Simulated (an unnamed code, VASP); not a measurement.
# Co: VASP beside the unnamed code

```
Co
1.0
     2.53950    0.00000    0.00000
    -1.26975    2.19927    0.00000
     0.00000    0.00000   25.36748
Co
6
Direct
  0.66667 0.33333 0.29565
  0.33333 0.66667 0.37739
  0.00000 0.00000 0.45913
  0.66667 0.33333 0.54087
  0.33333 0.66667 0.62261
  0.00000 0.00000 0.70435
```

Alike in both runs: task single point; functional PBE; k mesh 12 × 12 × 1; occupations fermi-dirac, width 0.05 eV; collinear spin.

|  | VASP | unnamed code |
| --- | --- | --- |
| version | VASP 6.6.1 | unnamed code |
| potentials or method | VASP PAW PBE potentials, release 64 (Co_sv) | unnamed-code PAW |
| plane-wave cutoff (eV) | 510 | 420 |
| valence electrons in the cell | 102 | 102 |

```tsv
	VASP	unnamed code	unnamed code less VASP
gap on the k mesh at the Fermi level (eV)	none	none	-
rms of the force components (eV/Å)	0.277	0.275	-0.0013
net moment per atom (μB)	1.74	1.74	+0.003
size of the moment on the site where the two differ most (μB)	1.83	1.86	+0.021
```

Site moments also hang on the region over which each program counts them. Atom by atom the forces differ by 0.003 eV/Å (rms over components). A gap of «none» marks a metal or a gap that the smearing closes.

Time and hardware:

|  | VASP | unnamed code |
| --- | --- | --- |
| wall time | not given | 22 s |
| run on | 1 core | 4 threads |
| processor | Intel Xeon Platinum 8259CL (Skylake/Cascade Lake) | Arm Neoverse V1 |
| launch command | `mpirun -np 1 vasp_std > vasp.out` | `dft run input.yaml --threads 4 --pin off --max-ram 11264MiB --backend cpu --events-out ev --progress --plain --runs-dir out` |

Each run was timed once on a host shared with other jobs, which can slow it. A run may also have computed things that aren't shown. The unnamed code was a development build.
